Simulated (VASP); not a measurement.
# K3OF (Pm-3m) in VASP: notebook, part 2 of 2

VASP 6.6.1. Earlier steps stand in the parts before.

## 3. Relaxation of cell and atoms, PBEsol

This run uses another cell than the first one, of 26.44 Å³/atom.

File INCAR:

```
ALGO = Normal ; EDIFF = 1E-6
EDIFFG = -0.01 ; ENCUT = 600
GGA = PS ; IBRION = 2
ISIF = 3 ; ISMEAR = -1
LASPH = T ; LCHARG = F
LREAL = F ; LWAVE = F
NELM = 60 ; NSW = 100
PREC = Accurate ; SIGMA = 0.03
```

File KPOINTS:

```
k-points
0
Gamma
  4 4 4
```

File POSCAR:

```
K3OF
1.0
    5.0944283600      0.0000000000      0.0000000000
    0.0000000000      5.0944283600      0.0000000000
    0.0000000000      0.0000000000      5.0944283600
F O K
1 1 3
Direct
    0.0000000000      0.0000000000      0.0000000000
    0.5000000000      0.5000000000      0.5000000000
    0.5000000000      0.5000000000      0.0000000000
    0.5000000000      0.0000000000      0.5000000000
    0.0000000000      0.5000000000      0.5000000000
```

Potentials or basis: VASP PAW PBE potentials, release 64 (F, O, K_sv).

Launch:

```console
$ cat potpaw_PBE.64/F/POTCAR potpaw_PBE.64/O/POTCAR potpaw_PBE.64/K_sv/POTCAR > POTCAR
$ mpirun -np 1 vasp_std > vasp.out
```

OUTCAR:

```text
EDIFF = 1E-6
   EDIFFG = -0.01
   ENCUT = 600
   GGA = PS
   IBRION = 2
   ISIF = 3
   ISMEAR = -1
   LASPH = T
   LREAL = F
   NELM = 60
   NSW = 100
   PREC = Accurate

 ion  position               nearest neighbor table
   1  0.000  0.000  0.000-
   2  0.500  0.500  0.500-   3 2.55   4 2.55   5 2.55   3 2.55   4 2.55   5 2.55
   3  0.500  0.500  0.000-   2 2.55   2 2.55   5 3.60   4 3.60   4 3.60   5 3.60   4 3.60   4 3.60
                             5 3.60   5 3.60
   4  0.500  0.000  0.500-   2 2.55   2 2.55   5 3.60   3 3.60   3 3.60   3 3.60   5 3.60   3 3.60
                             5 3.60   5 3.60
   5  0.000  0.500  0.500-   2 2.55   2 2.55   4 3.60   3 3.60   4 3.60   3 3.60   3 3.60   4 3.60
                             3 3.60   4 3.60

  LATTYP: Found a simple cubic cell.
 ALAT       =     5.0944283600

  Lattice vectors:

 A1 = (   5.0944283600,   0.0000000000,   0.0000000000)
 A2 = (   0.0000000000,   5.0944283600,   0.0000000000)
 A3 = (   0.0000000000,   0.0000000000,   5.0944283600)

Analysis of symmetry for initial positions (statically):
=====================================================================
 Subroutine PRICEL returns:
 Original cell was already a primitive cell.

 Routine SETGRP: Setting up the symmetry group for a
 simple cubic supercell.

[... 149 lines left out ...]

 number of electron      39.9999981 magnetization

 Free energy of the ion-electron system (eV)
  ---------------------------------------------------
  ext. energy  EPLUGINS =         0.00000000
  ---------------------------------------------------
  free energy    TOTEN  =       -18.08609991 eV

  energy without entropy =      -18.08609990  energy(sigma->0) =      -18.08609990

------------------------ aborting loop because EDIFF is reached ----------------------------------------

  FORCE on cell =-STRESS in cart. coord.  units (eV):
  Direction    XX          YY          ZZ          XY          YZ          ZX
  --------------------------------------------------------------------------------------
  -------------------------------------------------------------------------------------
  Total       -0.4763232     -0.4763232     -0.4763232      0.0000000      0.0000000      0.0000000
  in kB       -5.7719953     -5.7719953     -5.7719953      0.0000000      0.0000000      0.0000000
  external PRESSURE =      -5.7719953 kB  Pullay stress =       0.0000000 kB
[... 65 lines left out ...]
--------------------------------------- Ionic step        3  -------------------------------------------

 number of electron      39.9999991 magnetization

 Free energy of the ion-electron system (eV)
  ---------------------------------------------------
  ext. energy  EPLUGINS =         0.00000000
  ---------------------------------------------------
  free energy    TOTEN  =       -18.09282278 eV

  energy without entropy =      -18.09282276  energy(sigma->0) =      -18.09282277

 E-fermi :   0.6120     XC(G=0):  -7.5266

 val. band max:        0.1273474986   @ k =   0.0000   0.0000   0.0000
 cond. band min:       1.0480971882   @ k =   0.0000   0.0000   0.0000
 fundamental gap:      0.9207496895
 Fermi energy:         0.6120197105

 k-point     1 :       0.0000    0.0000    0.0000
  band No.  band energies     occupation
      1     -29.7887      2.00000
      2     -29.6528      2.00000
      3     -29.6528      2.00000
      4     -21.1026      2.00000
      5     -14.5843      2.00000
      6     -13.6363      2.00000
[... 291 lines left out ...]
  FREE ENERGIE OF THE ION-ELECTRON SYSTEM (eV)
  ---------------------------------------------------
  free  energy   TOTEN  =       -18.0928227780 eV

  energy  without entropy=      -18.0928227626  energy(sigma->0) =      -18.09282277

 reached required accuracy - stopping structural energy minimisation
```

OSZICAR:

```text
N       E                     dE             d eps       ncg     rms          rms(c)
DAV:   1     0.350491800885E+03    0.35049E+03   -0.20702E+04   480   0.168E+03
DAV:   2     0.154840857161E+01   -0.34894E+03   -0.34429E+03   624   0.442E+02
DAV:   3    -0.232272442405E+02   -0.24776E+02   -0.24740E+02   664   0.107E+02
[... 31 lines left out ...]
DAV:   6    -0.180927915178E+02    0.86585E-04   -0.61169E-04   744   0.129E-01    0.301E-02
DAV:   7    -0.180928174065E+02   -0.25889E-04   -0.26591E-04   760   0.832E-02    0.209E-02
DAV:   8    -0.180928217207E+02   -0.43142E-05   -0.22354E-05   664   0.252E-02    0.403E-03
DAV:   9    -0.180928228040E+02   -0.10833E-05   -0.64278E-07   368   0.546E-03    0.675E-04
DAV:  10    -0.180928227780E+02    0.26013E-07   -0.10118E-07   312   0.223E-03
   3 F= -.18092823E+02 E0= -.18092823E+02  d E =-.672287E-02
```

CONTCAR:

```text
K3OF
   1.00000000000000
     5.0497999239808991   -0.0000000000000000    0.0000000000000000
     0.0000000000000000    5.0497999239808991   -0.0000000000000000
     0.0000000000000000    0.0000000000000000    5.0497999239808991
  F               O               K
     1     1     3
Direct
     0.0000000000000000    0.0000000000000000    0.0000000000000000
     0.5000000000000000    0.5000000000000000    0.5000000000000000
     0.5000000000000000    0.5000000000000000    0.0000000000000000
     0.5000000000000000    0.0000000000000000    0.5000000000000000
     0.0000000000000000    0.5000000000000000    0.5000000000000000

  0.00000000E+00  0.00000000E+00  0.00000000E+00
  0.00000000E+00  0.00000000E+00  0.00000000E+00
  0.00000000E+00  0.00000000E+00  0.00000000E+00
  0.00000000E+00  0.00000000E+00  0.00000000E+00
  0.00000000E+00  0.00000000E+00  0.00000000E+00
```

Wall time 2.1 min (1 thread of Intel Xeon 8481C, shared host); peak memory 0.29 GiB.

What came out:

```
Free energy                           : -18.0928 eV
Relaxed volume                        : 25.75 Å³/atom
Relaxed cell                          : a = 5.050 Å, b = 5.050 Å, c = 5.050 Å, α = 90.00°, β = 90.00°, γ = 90.00°
Space group after relaxing (to 0.1 Å) : Pm-3m (No. 221)
Energy gained by relaxing             : 1.3 meV/atom
Ionic steps                           : 3
Pressure after relaxing               : 0.0 GPa
Band gap on the k mesh                : 0.92 eV
```

Step by step:
| step | energy change (eV) | largest force (eV/Å) | pressure (GPa) | volume (Å³) |
| --- | --- | --- | --- | --- |
| 1 | 0.0000 | 0.0000 | -0.58 | 132.22 |
| 2 | -0.0050 | 0.0000 | -0.30 | 130.40 |
| 3 | -0.0067 | 0.0000 | -0.03 | 128.77 |

Final structure:
```
F O K
1.0
     5.04980    0.00000    0.00000
     0.00000    5.04980    0.00000
     0.00000    0.00000    5.04980
F O K
1 1 3
Direct
  0.00000 0.00000 0.00000
  0.50000 0.50000 0.50000
  0.50000 0.50000 0.00000
  0.50000 0.00000 0.50000
  0.00000 0.50000 0.50000
```

Caveat: the PAW data sets were made with another functional, which shifts forces and pressure a little.

## 4. Single point, r2SCAN+rVV10

This run uses another cell than the first one, of 25.41 Å³/atom.

POSCAR, as its differences from that of step 3:

```diff
@@ -2,5 +2,5 @@
 1.0
-    5.0944283600      0.0000000000      0.0000000000
-    0.0000000000      5.0944283600      0.0000000000
-    0.0000000000      0.0000000000      5.0944283600
+    5.0270797937      0.0000000000      0.0000000000
+    0.0000000000      5.0270797937      0.0000000000
+    0.0000000000      0.0000000000      5.0270797937
 F O K
```

File INCAR.step1:

```
  PREC = Accurate
  ENCUT = 520
  ISMEAR = -1
  SIGMA = 0.03
  LREAL = False
  LASPH = True
  NELM = 80
  NBANDS = 28
  GGA = PE
  ALGO = Normal
  EDIFF = 1E-4
  LWAVE = True
  LCHARG = False
```

File INCAR.step2:

```
  PREC = Accurate
  ENCUT = 520
  EDIFF = 1E-6
  ISMEAR = -1
  SIGMA = 0.03
  LREAL = False
  LASPH = True
  NELM = 80
  ALGO = Normal
  ISIF = 2
  LWAVE = False
  LCHARG = True
  METAGGA = R2SCAN
  LMIXTAU = True
  LUSE_VDW = True
  IVDW_NL = 2
  BPARAM = 11.95
  CPARAM = 0.0093
  LELF = True
  LVHAR = True
  NBANDS = 28
  ISTART = 1
```

File KPOINTS:

```
Automatic mesh
0
Gamma
  6 6 6
```

Launch:

```console
$ cat potpaw_PBE.64/F/POTCAR potpaw_PBE.64/O/POTCAR potpaw_PBE.64/K_sv/POTCAR > POTCAR
$ cp INCAR.step1 INCAR
$ mpirun -np 1 vasp_std > vasp.out
$ cp INCAR.step2 INCAR
$ mpirun -np 1 vasp_std > vasp.out
```

Run time: 7.3 min. Hardware: 1 thread of Intel Xeon 8481C, shared host; peak memory 0.54 GiB.

The run converged. Its results:

* Free energy: -33.8866 eV
* Pressure: 0.1 GPa
* Band gap on the k mesh: 1.13 eV

Levels at points of the mesh, in eV from the valence-band top:
```csv
k point,band 17,band 18,band 19,band 20,band 21,band 22,band 23,band 24
"(0.00, 0.00, 0.00)",-3.46,0.00,0.00,0.00,1.13,3.97,3.97,5.29
"(0.50, 0.00, 0.00)",-3.48,-0.95,-0.12,-0.12,2.87,3.17,5.12,5.82
"(0.50, 0.50, 0.00)",-3.50,-1.04,-1.04,-0.23,4.11,4.34,4.34,5.94
"(0.50, 0.50, 0.50)",-3.51,-1.18,-1.18,-1.18,4.03,5.40,5.40,5.40
```

Caveat: the PAW data sets were made with another functional, which shifts forces and pressure a little. A k mesh can miss the band edges.

## 5. Summary

| task | level | cell | k mesh | cutoff (eV) | gap on the mesh (eV) | pressure (GPa) |
| --- | --- | --- | --- | --- | --- | --- |
| single point | PBEsol | a = 5.043 Å, 5 atoms | 4 × 4 × 4 | 520 | 0.92 | 0.1 |
| relaxation of cell and atoms | PBEsol | relaxed from a = 5.094 Å, 5 atoms | 4 × 4 × 4 | 600 | 0.92 | 0.0 |
| single point | r2SCAN+rVV10 | a = 5.027 Å, 5 atoms | 6 × 6 × 6 | 520 | 1.13 | 0.1 |

Alike in all rows: potentials or basis VASP PAW PBE potentials, release 64 (F, O, K_sv); no spin polarisation; smearing fermi-dirac 0.03 eV.

Caveats: the PAW data sets were made with another functional, which shifts forces and pressure a little.

Total energies depend on the potentials used, so only differences within one code and one set of settings carry meaning.
